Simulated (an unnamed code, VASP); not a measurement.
SbP in VASP and in the unnamed code

File POSCAR:

```
SbP
1.0
    3.7334153493     -0.0000000029      0.0000000000
   -1.8667076721      3.2332325368      0.0000000000
    0.0000000000      0.0000000000     26.8369017600
Sb P
1 1
Direct
    0.6666666667      0.3333333333      0.3248009277
    0.3333333333      0.6666666667      0.2713930795
```

File INCAR.step1:

```
SYSTEM = SbP
  PREC = Accurate
  ENCUT = 440
  ISMEAR = 0
  SIGMA = 0.02
  LREAL = .FALSE.
  LASPH = .TRUE.
  NELM = 120
  LDIPOL = .TRUE.
  IDIPOL = 3
  DIPOL = 0.5 0.5 0.298
  NBANDS = 17
  GGA = PE
  ALGO = Normal
  EDIFF = 1E-5
  LWAVE = .TRUE.
  LCHARG = .FALSE.
  GGA_COMPAT = .FALSE.
  NELMDL = -8
```

INCAR.step2

```
SYSTEM = SbP
  PREC = Accurate
  ENCUT = 440
  EDIFF = 1E-6
  ISMEAR = 0
  SIGMA = 0.02
  LREAL = .FALSE.
  LASPH = .TRUE.
  NELM = 120
  ALGO = Normal
  ISIF = 2
  LWAVE = .FALSE.
  LCHARG = .FALSE.
  LDIPOL = .TRUE.
  IDIPOL = 3
  DIPOL = 0.5 0.5 0.298
  METAGGA = R2SCAN
  LMIXTAU = .TRUE.
  NBANDS = 17
  ISTART = 1
  GGA_COMPAT = .FALSE.
```

File KPOINTS:

```
regular mesh
0
G
  12 12 1
  0 0 0
```

Input for the unnamed code:

```yaml
crystal:
  lattice:
    - [3.7334153493, -2.9e-09, 0.0]
    - [-1.8667076721, 3.2332325368, 0.0]
    - [0.0, 0.0, 26.83690176]
  atoms:
    - { symbol: Sb, position: [0.6666666667, 0.3333333333, 0.3248009277] }
    - { symbol: P, position: [0.3333333333, 0.6666666667, 0.2713930795] }
  periodic: [true, true, false]
basis:
  ecutwfc: 500
kpoints:
  mp_grid: { grid: [12, 12, 1] }
  band_path:
    path:
      - [0.0, 0.0, 0.0]
      - [0.5, 0.0, 0.0]
      - [0.33333333, 0.33333333, 0.0]
      - [0.0, 0.0, 0.0]
    npoints: 14
hamiltonian:
  xc: r2scan
scf:
  occupations: { method: gaussian, width: 0.02 }
  n_extra_bands: 6
output:
  forces: true
  stress: true
  eigenvalues: true
  populations: true
  dos: { projected: true, de: 0.02, nscf_kmesh: { grid: [18, 18, 1] } }
  bader: true
  write_density: true
  write_potential: true
  elf: true
  volumetric_format: npy
```

Alike in both runs: task single point; functional r2SCAN; k mesh 12 × 12 × 1; occupations gaussian, width 0.02 eV; no spin polarisation.

|  | VASP | unnamed code |
| --- | --- | --- |
| version | VASP 6.6.1 | unnamed code |
| potentials or method | VASP PAW PBE potentials, release 64 (Sb_d_GW, P) | scalar-relativistic, plane waves, PAW |
| plane-wave cutoff (eV) | 440 | 500 |
| valence electrons in the cell | 20 | 20 |

The unnamed code gave:

* gap on the k mesh at the Fermi level (eV): 2.02
* least direct gap on the mesh (eV): 2.39
* rms of the force components (eV/Å): 0.165

Q: Which values does VASP return?

A: gap on the k mesh at the Fermi level (eV): 2.03; least direct gap on the mesh (eV): 2.40; rms of the force components (eV/Å): 0.179.

VASP's potentials were made for PBE, not for r2SCAN. Atom by atom the forces differ by 0.014 eV/Å (rms over components). The functional is the same, so the differences come from potentials, cutoffs and numerics. The unnamed code's warnings: xc potential rough in thin density.

Neither program's run includes spin-orbit coupling.

Cost of the runs:

|  | VASP | unnamed code |
| --- | --- | --- |
| wall time | not given | 108 s |
| run on | 1 core | 1 thread |
| processor | AMD EPYC 9R45 (Zen 5) | Intel Xeon Platinum 8259CL (Skylake/Cascade Lake) |
| launch command | `mpirun -np 1 vasp_std > vasp.out` | `dft run input.yaml --threads 1 --pin off --max-ram 2048MiB --backend cpu --events-out ev --progress --plain --runs-dir out` |

Each run was timed once on a host shared with other jobs, which can slow it. A run may also have computed things that aren't shown. The unnamed code was a development build. These times show the scale of the cost.
